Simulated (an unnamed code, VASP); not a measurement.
Na: VASP beside the unnamed code

```
Na
1.0
    -2.09826    2.09826    2.09826
     2.09826   -2.09826    2.09826
     2.09826    2.09826   -2.09826
Na
1
Direct
  0.00000 0.00000 0.00000
```

Alike in both runs: functional PBE; k mesh 14 × 14 × 14; occupations gaussian, width 0.1 eV; no spin polarisation.

The unnamed code relaxed the structure, and its values are those at the end. VASP's run is a single point on that final structure, the one shown.

|  | VASP | unnamed code |
| --- | --- | --- |
| version | VASP 6.6.1 | unnamed code |
| potentials or method | VASP PAW PBE potentials, release 64 (Na_pv) | scalar-relativistic, plane waves, PAW |
| plane-wave cutoff (eV) | 500 | 420 |
| valence electrons in the cell | 7 | 9 |

```tsv
	VASP	unnamed code	unnamed code less VASP
gap on the k mesh at the Fermi level (eV)	none	none	-
pressure (GPa)	0.0	0.0	+0.04
```

A gap of «none» marks a metal or a gap that the smearing closes. VASP's potentials hold 7 valence electrons a cell and the unnamed code's 9, so a difference there can come from the potentials and not from the codes.

Cost of the runs:

- unnamed code: 17 s of wall time on 1 thread of an Arm Neoverse N1, started by `dft run input.yaml --threads 1 --pin off --max-ram 3072MiB --backend cpu --events-out ev --progress --plain --runs-dir out`.

Each run was timed once on a shared host, so it is rough. The unnamed code's time covers its whole relaxation, of 5 steps. The unnamed code was a development build. These times show the scale of the cost.
